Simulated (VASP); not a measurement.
Input of a VASP 6.6.1 run:

Contents of POSCAR:

```
As
1.0
    3.5595565951      0.0000000000      0.0000000000
   -1.7797782976      3.0826664376      0.0000000000
    0.0000000000      0.0000000000     26.6000000028
As
2
Direct
    0.3333333333      0.6666666667      0.2636903860
    0.6666666667      0.3333333333      0.3152569824
```

Contents of INCAR.step1:

```
SYSTEM = As
  PREC = Accurate
  ENCUT = 440
  ISMEAR = 0
  SIGMA = 0.03
  LREAL = .False.
  LASPH = .True.
  NELM = 120
  LDIPOL = .True.
  IDIPOL = 3
  DIPOL = 0.5 0.5 0.289
  NBANDS = 12
  GGA = PE
  ALGO = Normal
  EDIFF = 1E-5
  LWAVE = .True.
  LCHARG = .False.
  GGA_COMPAT = .False.
  NELMDL = -8
```

Contents of INCAR.step2:

```
SYSTEM = As
  PREC = Accurate
  ENCUT = 440
  EDIFF = 1E-6
  ISMEAR = 0
  SIGMA = 0.03
  LREAL = .False.
  LASPH = .True.
  NELM = 120
  ALGO = Normal
  ISIF = 2
  LWAVE = .False.
  LCHARG = .False.
  LDIPOL = .True.
  IDIPOL = 3
  DIPOL = 0.5 0.5 0.289
  METAGGA = R2SCAN
  LMIXTAU = .True.
  LUSE_VDW = .True.
  IVDW_NL = 2
  BPARAM = 11.95
  CPARAM = 0.0093
  NBANDS = 12
  ISTART = 1
  GGA_COMPAT = .False.
```

File KPOINTS:

```
Automatic mesh
0
Gamma
  12 12 1
  0 0 0
```

Potentials or basis: VASP PAW PBE potentials, release 64 (As).

Command:

```console
$ cat potpaw_PBE.64/As/POTCAR > POTCAR
$ cp INCAR.step1 INCAR
$ mpirun -np 1 vasp_std > vasp.out
$ cp INCAR.step2 INCAR
$ mpirun -np 1 vasp_std > vasp.out
```

**Question.** Predict the band gap on the k mesh.

**Answer.** 1.94 eV (least direct gap 2.45 eV).

**Question.** Predict the largest force.

**Answer.** 0.100 eV/Å.

Forces on the atoms (eV/Å):
```
As   0.000  0.000 -0.100
As   0.000  0.000  0.100
```

Caveat: the PAW data sets were made with another functional, which shifts forces and pressure a little.

The VASP run behind this (2 atoms in its input) took 6.6 min (wall time) on one MPI rank of Intel Xeon 8481C. The host was shared, so the time is rough.
